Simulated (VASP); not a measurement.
# Hf5S3 (P-6m2) in VASP: notebook, part 2 of 2

VASP 6.6.1.

**4. Relaxation of shape and atoms at fixed volume, PBE (17.20 Å³/atom)**

This run uses another cell than the first one, of 17.20 Å³/atom.

Input file INCAR:

```
SYSTEM = Hf5S3
PREC     = Accurate       ! precision mode
ENCUT    = 500            ! plane-wave cutoff, eV
EDIFF    = 1E-7           ! SCF threshold, eV
ISMEAR   = 0              ! smearing method
SIGMA    = 0.1            ! smearing width, eV
LREAL    = .False.        ! projectors in reciprocal space
LASPH    = .True.         ! aspherical terms in the spheres
NELM     = 120            ! most SCF steps
ALGO     = Normal         ! electronic algorithm
ISIF     = 4              ! what is computed and relaxed
LWAVE    = .False.        ! write WAVECAR
LCHARG   = .False.        ! write CHGCAR
GGA      = PE             ! functional
IBRION   = 2              ! ionic algorithm
NSW      = 50             ! ionic steps
EDIFFG   = -0.01          ! ionic threshold
GGA_COMPAT= .False.      
NELMIN   = 4
```

Input file KPOINTS:

```
Automatic mesh
0
Gamma
  12 12 2
  0 0 0
```

Input file POSCAR:

```
Hf5S3
1.0
    3.2401419690      0.0000000000      0.0000000000
   -1.6200709845      2.8060452570      0.0000000000
    0.0000000000      0.0000000000     15.1350369865
Hf S
5 3
Direct
    0.0000000000      0.0000000000      0.2292821165
    0.0000000000      0.0000000000      0.7707178835
    0.0000000000      0.0000000000      0.0000000000
    0.3333333333      0.6666666667      0.3855346475
    0.3333333333      0.6666666667      0.6144653525
    0.3333333333      0.6666666667      0.1127954539
    0.3333333333      0.6666666667      0.8872045461
    0.6666666667      0.3333333333      0.5000000000
```

Run with:

```
> cat potpaw_PBE.64/Hf_pv/POTCAR potpaw_PBE.64/S/POTCAR > POTCAR
> mpirun -np 1 vasp_std > vasp.out
```

Run time: 17 min. Hardware: 1 thread of Oxide Virtual Turin-like, shared host; peak memory 0.31 GiB.

Results (log left out):

* Free energy: -70.3748 eV
* Energy gained by relaxing: 0.2 meV/atom
* Ionic steps: 4
* Pressure after relaxing: 14.4 GPa
* Largest force after relaxing: 0.005 eV/Å
* Band gap on the k mesh: zero (bands 34 and 35 overlap by 0.78 eV)

Forces on the atoms (eV/Å):
```
Hf   0.000  0.000  0.005
Hf   0.000  0.000 -0.005
Hf   0.000  0.000  0.000
Hf   0.000  0.000 -0.003
Hf   0.000  0.000  0.003
S    0.000  0.000  0.005
S    0.000  0.000 -0.005
S    0.000  0.000  0.000
```

The path:
```
step  energy change (eV)  largest force (eV/Å)  pressure (GPa)  volume (Å³)
   1              0.0000                0.0562           14.50       137.61
   2             -0.0016                0.0279           14.38       137.61
   3             -0.0016                0.0283           14.37       137.61
   4             -0.0017                0.0052           14.36       137.61
```

Final structure:
```xyz
8
Lattice="3.2345 0.0000 0.0000 -1.6172 2.8011 0.0000 0.0000 0.0000 15.1880" Properties=species:S:1:pos:R:3 pbc="T T T"
Hf    1.6172    2.8011    3.4830
Hf    0.0000    0.0000   11.7050
Hf    0.0000    0.0000    0.0000
Hf    0.0000    1.8674    5.8532
Hf    0.0000    1.8674    9.3348
S     0.0000    1.8674    1.7168
S     0.0000    1.8674   13.4712
S     1.6172    0.9337    7.5940
```

Levels at points of the mesh, in eV from the Fermi level:
| k point | band 31 | band 32 | band 33 | band 34 | band 35 | band 36 | band 37 | band 38 |
| --- | --- | --- | --- | --- | --- | --- | --- | --- |
| (0.00, 0.00, 0.00) | -0.89 | -0.56 | 0.50 | 0.50 | 0.63 | 0.63 | 0.86 | 0.86 |
| (0.50, 0.00, 0.00) | -1.93 | -1.57 | -1.32 | -1.06 | 0.29 | 0.84 | 1.16 | 2.39 |
| (0.00, 0.00, 0.50) | -1.37 | 0.38 | 0.39 | 0.46 | 0.46 | 0.74 | 0.74 | 0.74 |
| (0.50, 0.00, 0.50) | -1.79 | -1.53 | -1.40 | -0.86 | 0.08 | 0.98 | 1.40 | 1.75 |

Caveat: spin-orbit coupling is left out, which moves the levels of the heavy elements.

**5. Relaxation of shape and atoms at fixed volume, PBE (17.77 Å³/atom)**

This run uses another cell than the first one, of 17.77 Å³/atom.

Input file INCAR:

```
SYSTEM = Hf5S3
PREC = Accurate
ENCUT = 500
EDIFF = 1E-7
ISMEAR = 0
SIGMA = 0.1
LREAL = .False.
LASPH = .True.
NELM = 120
ALGO = Normal
ISIF = 4
LWAVE = .False.
LCHARG = .False.
GGA = PE
IBRION = 2
NSW = 50
EDIFFG = -0.01
GGA_COMPAT = .False.
NELMIN = 4
```

KPOINTS is that of step 4.

Input file POSCAR:

```
Hf5S3
1.0
    3.2812329302      0.0000000000      0.0000000000
   -1.6406164651      2.8416310733      0.0000000000
    0.0000000000      0.0000000000     15.2448762753
Hf S
5 3
Direct
    0.0000000000      0.0000000000      0.2291765800
    0.0000000000      0.0000000000      0.7708234200
    0.0000000000      0.0000000000      0.0000000000
    0.3333333333      0.6666666667      0.3857408693
    0.3333333333      0.6666666667      0.6142591307
    0.3333333333      0.6666666667      0.1125278822
    0.3333333333      0.6666666667      0.8874721178
    0.6666666667      0.3333333333      0.5000000000
```

Run with:

```
> cat potpaw_PBE.64/Hf_pv/POTCAR potpaw_PBE.64/S/POTCAR > POTCAR
> mpirun -np 1 vasp_std > vasp.out
```

Wall time 18 min (1 thread of Oxide Virtual Turin-like, shared host); peak memory 0.31 GiB.

Results (log left out):

| Property | Result |
| --- | --- |
| Free energy | -70.6993 eV |
| Energy gained by relaxing | 0.2 meV/atom |
| Ionic steps | 4 |
| Pressure after relaxing | 8.6 GPa |
| Largest force after relaxing | 0.006 eV/Å |
| Band gap on the k mesh | zero (bands 34 and 35 overlap by 0.76 eV) |

Forces in eV/Å, atoms in the order of the input:
```
Hf   0.000  0.000  0.005
Hf   0.000  0.000 -0.005
Hf   0.000  0.000  0.000
Hf   0.000  0.000 -0.006
Hf   0.000  0.000  0.006
S    0.000  0.000  0.005
S    0.000  0.000 -0.005
S    0.000  0.000  0.000
```

The path:
```
step  energy change (eV)  largest force (eV/Å)  pressure (GPa)  volume (Å³)
   1              0.0000                0.0509            8.70       142.14
   2             -0.0013                0.0236            8.60       142.14
   3             -0.0013                0.0244            8.60       142.14
   4             -0.0014                0.0062            8.59       142.14
```

Final structure:
```cif
data_structure
_symmetry_space_group_name_H-M 'P 1'
_symmetry_Int_Tables_number 1
_cell_length_a 3.2760
_cell_length_b 3.2760
_cell_length_c 15.2932
_cell_angle_alpha 90.000
_cell_angle_beta 90.000
_cell_angle_gamma 120.000
_cell_volume 142.14
loop_
_atom_site_label
_atom_site_type_symbol
_atom_site_fract_x
_atom_site_fract_y
_atom_site_fract_z
_atom_site_occupancy
Hf1 Hf 0.00000 0.00000 0.22916 1
Hf2 Hf 0.00000 0.00000 0.77084 1
Hf3 Hf 0.00000 0.00000 0.00000 1
Hf4 Hf 0.33333 0.66667 0.38564 1
Hf5 Hf 0.33333 0.66667 0.61436 1
S1 S 0.33333 0.66667 0.11275 1
S2 S 0.33333 0.66667 0.88725 1
S3 S 0.66667 0.33333 0.50000 1
```

Levels at points of the mesh, in eV from the Fermi level:
| k point | band 32 | band 33 | band 34 | band 35 | band 36 | band 37 |
| --- | --- | --- | --- | --- | --- | --- |
| (0.00, 0.00, 0.00) | -0.56 | 0.49 | 0.49 | 0.60 | 0.60 | 0.83 |
| (0.50, 0.00, 0.00) | -1.56 | -1.30 | -1.10 | 0.24 | 0.81 | 1.13 |
| (0.00, 0.00, 0.50) | 0.38 | 0.41 | 0.44 | 0.44 | 0.71 | 0.71 |
| (0.50, 0.00, 0.50) | -1.53 | -1.41 | -0.88 | 0.06 | 0.93 | 1.35 |

Caveat: spin-orbit coupling is left out, which moves the levels of the heavy elements.

**6. Overview**

| task | cell | k mesh | gap on the mesh (eV) | pressure (GPa) | largest force (eV/Å) |
| --- | --- | --- | --- | --- | --- |
| single point | a = 3.360, b = 3.360, c = 15.482 Å, angles 90.0, 90.0, 120.0°, 8 atoms, atomic positions A | 6 × 6 × 1 | none | -0.7 | 0.13 |
| single point | a = 3.355, b = 3.355, c = 15.511 Å, angles 90.0, 90.0, 120.0°, 8 atoms, atomic positions B | 6 × 6 × 1 | none | -0.7 | 0.09 |
| relaxation of shape and atoms at fixed volume | relaxed from a = 3.240, b = 3.240, c = 15.135 Å, angles 90.0, 90.0, 120.0°, 8 atoms, atomic positions C | 12 × 12 × 2 | none | 14.4 | 0.01 |
| relaxation of shape and atoms at fixed volume | relaxed from a = 3.281, b = 3.281, c = 15.245 Å, angles 90.0, 90.0, 120.0°, 8 atoms, atomic positions D | 12 × 12 × 2 | none | 8.6 | 0.01 |

Alike in all rows: level PBE; potentials or basis VASP PAW PBE potentials, release 64 (Hf_pv, S); no spin polarisation; cutoff (eV) 500; smearing gaussian 0.1 eV.

Caveats: some runs use coarse meshes; spin-orbit coupling is left out, which moves the levels of the heavy elements.

Absolute energies hang on the potentials; compare differences alone.
